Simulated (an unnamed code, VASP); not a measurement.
**Si4Ru: VASP beside the unnamed code**

File INCAR:

```
PREC = Accurate
ENCUT = 520
EDIFF = 1E-6
ISMEAR = 0
SIGMA = 0.1
LREAL = F
LASPH = T
NELM = 80
ALGO = Normal
ISIF = 2
LWAVE = F
LCHARG = T
GGA = PE
LELF = T
LVHAR = T
NBANDS = 23
```

File KPOINTS:

```
regular mesh
0
Gamma
  4 4 4
```

Contents of POSCAR:

```
Si4Ru
1.0
    4.1411919100      0.0000000000      0.0000000000
    0.0000000000      4.1411919100      0.0000000000
    0.0000000000      0.0000000000      5.1732055800
Si Ru
4 1
Direct
    0.5000000000      0.5000000000      0.8485699500
    0.5000000000      0.5000000000      0.1514300500
    0.0000000000      0.0000000000      0.3351664500
    0.0000000000      0.0000000000      0.6648335500
    0.5000000000      0.5000000000      0.5000000000
```

Input for the unnamed code:

```yaml
crystal:
  lattice:
    - [4.14119191, 0.0, 0.0]
    - [0.0, 4.14119191, 0.0]
    - [0.0, 0.0, 5.17320558]
  atoms:
    - { symbol: Si, position: [0.5, 0.5, 0.84856995] }
    - { symbol: Si, position: [0.5, 0.5, 0.15143005] }
    - { symbol: Si, position: [0.0, 0.0, 0.33516645] }
    - { symbol: Si, position: [0.0, 0.0, 0.66483355] }
    - { symbol: Ru, position: [0.5, 0.5, 0.5] }
basis:
  ecutwfc: 420
kpoints:
  mp_grid: { grid: [4, 4, 4] }
hamiltonian:
  xc: pbe
scf:
  occupations: { method: gaussian, width: 0.1 }
  lower_state_search: "off"
output:
  forces: true
  stress: true
  eigenvalues: true
```

Alike in both runs: task single point; functional PBE; k mesh 4 × 4 × 4; occupations gaussian, width 0.1 eV; no spin polarisation.

```csv
,VASP,unnamed code
version,VASP 6.6.1,unnamed code
potentials or method,"VASP PAW PBE potentials, release 64 (Si, Ru_pv)","scalar-relativistic, plane waves, PAW"
plane-wave cutoff (eV),520,420
valence electrons in the cell,30,32
```

The unnamed code gave:

| Property | Result |
| --- | --- |
| gap on the k mesh at the Fermi level (eV) | none |
| rms of the force components (eV/Å) | 10.183 |

Q: Which values does VASP return?

A: gap on the k mesh at the Fermi level (eV): none; rms of the force components (eV/Å): 10.056.

Atom by atom the forces differ by 0.127 eV/Å (rms over components). A gap of «none» marks a metal or a gap that the smearing closes. The functional is the same, so the differences come from potentials, cutoffs and numerics. VASP's potentials hold 30 valence electrons a cell and the unnamed code's 32, so a difference there can come from the potentials and not from the codes.

The k mesh is coarse, so the values compare programs but aren't converged.

Time and hardware:

|  | VASP | unnamed code |
| --- | --- | --- |
| wall time | not given | 4.1 s |
| run on | 1 core | 1 thread |
| processor | AMD EPYC 9R45 (Zen 5) | Intel Xeon Platinum 8259CL (Skylake/Cascade Lake) |
| launch command | `mpirun -np 1 vasp_std > vasp.out` | `dft run input.yaml --threads 1 --pin off --max-ram 2560MiB --backend cpu --events-out ev --progress --plain --runs-dir out` |

Each time is that of a single run on a host shared with other jobs, which can slow it. A run may also have computed things that aren't shown. The unnamed code was a development build. These times show the scale of the cost.
